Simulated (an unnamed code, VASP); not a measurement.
# Two plane-wave programs on Al2GaN3

File INCAR:

```
SYSTEM = Al2GaN3
PREC     = Accurate       ! precision mode
ENCUT    = 520            ! plane-wave cutoff, eV
EDIFF    = 1E-7           ! SCF threshold, eV
ISMEAR   = 0              ! smearing method
SIGMA    = 0.01           ! smearing width, eV
LREAL    = .FALSE.        ! projectors in reciprocal space
LASPH    = .TRUE.         ! aspherical terms in the spheres
NELM     = 80             ! most SCF steps
ALGO     = Normal         ! electronic algorithm
ISIF     = 2              ! what is computed and relaxed
LWAVE    = .FALSE.        ! write WAVECAR
LCHARG   = .FALSE.        ! write CHGCAR
GGA      = PE             ! functional
NBANDS   = 26             ! bands
```

KPOINTS

```
Automatic mesh
0
G
  10 10 10
  0 0 0
```

File POSCAR:

```
Al2GaN3
1.0
   -1.4921044043      1.4921044043      6.3410318598
    1.4921044043     -1.4921044043      6.3410318598
    1.4921044043      1.4921044043     -6.3410318598
Al N Ga
2 3 1
Direct
    0.8322776003      0.8322776003      0.0000000000
    0.1677223997      0.1677223997      0.0000000000
    0.6696046422      0.6696046422      0.0000000000
    0.0000000000      0.0000000000      0.0000000000
    0.3303953578      0.3303953578      0.0000000000
    0.5000000000      0.5000000000      0.0000000000
```

Input for the unnamed code:

```yaml
crystal:
  lattice:
    - [-1.4921044043, 1.4921044043, 6.3410318598]
    - [1.4921044043, -1.4921044043, 6.3410318598]
    - [1.4921044043, 1.4921044043, -6.3410318598]
  atoms:
    - { symbol: Al, position: [0.8322776003, 0.8322776003, 0.0] }
    - { symbol: "N", position: [0.6696046422, 0.6696046422, 0.0] }
    - { symbol: Al, position: [0.1677223997, 0.1677223997, 0.0] }
    - { symbol: "N", position: [0.0, 0.0, 0.0] }
    - { symbol: Ga, position: [0.5, 0.5, 0.0] }
    - { symbol: "N", position: [0.3303953578, 0.3303953578, 0.0] }
kpoints:
  mp_grid: { grid: [10, 10, 10] }
hamiltonian:
  xc: pbe
scf:
  occupations: { method: fixed }
  n_extra_bands: 5
output:
  forces: true
  stress: true
  eigenvalues: true
```

Alike in both runs: task single point; functional PBE; k mesh 10 × 10 × 10; no spin polarisation.

|  | VASP | unnamed code |
| --- | --- | --- |
| version | VASP 6.6.1 | unnamed code |
| potentials or method | VASP PAW PBE potentials, release 64 (Al, N, Ga_d) | plane waves, PAW |
| plane-wave cutoff (eV) | 520 | 420 |
| occupations | gaussian, width 0.01 eV | fixed |
| valence electrons in the cell | 34 | 34 |

```tsv
	VASP	unnamed code	unnamed code less VASP
gap on the k mesh at the Fermi level (eV)	2.06	2.08	+0.013
pressure (GPa)	-12.2	-12.3	-0.13
rms of the force components (eV/Å)	0.020	0.015	-0.0055
```

How long it took:

- unnamed code: 3.4 s of wall time on 2 threads of an Arm Neoverse V2, started by `dft run input.yaml --threads 2 --pin off --max-ram 3686MiB --backend cpu --events-out ev --progress --plain --runs-dir out`.

Each run was timed once on a host shared with other jobs, which can slow it. A run may also have computed things that aren't shown. The unnamed code was a development build. These times show the scale of the cost.
